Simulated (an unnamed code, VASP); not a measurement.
Bi: VASP beside the unnamed code

```
Bi
1.0
    -4.30526    4.30526    2.07196
     4.30526   -4.30526    2.07196
     4.30526    4.30526   -2.07196
Bi
4
Direct
  0.85284 0.35284 0.20569
  0.14716 0.64716 0.79431
  0.35284 0.14716 0.50000
  0.64716 0.85284 0.50000
```

Alike in both runs: functional PBEsol; k mesh 12 × 12 × 12; occupations gaussian, width 0.1 eV; no spin polarisation.

The unnamed code relaxed the structure, and its values are those at the end. VASP's run is a single point on that final structure, the one shown.

|  | VASP | unnamed code |
| --- | --- | --- |
| version | VASP 6.6.1 | unnamed code |
| potentials or method | VASP PAW PBE potentials, release 64 (Bi_d) | scalar-relativistic, plane waves, PAW |
| plane-wave cutoff (eV) | 520 | 420 |
| valence electrons in the cell | 60 | 60 |

|  | VASP | unnamed code | unnamed code less VASP |
| --- | --- | --- | --- |
| gap on the k mesh at the Fermi level (eV) | none | none | - |
| pressure (GPa) | -0.1 | 0.0 | +0.06 |

VASP's potentials were made for PBE, not for PBEsol. A gap of «none» marks a metal or a gap that the smearing closes.

Neither program's run includes spin-orbit coupling.
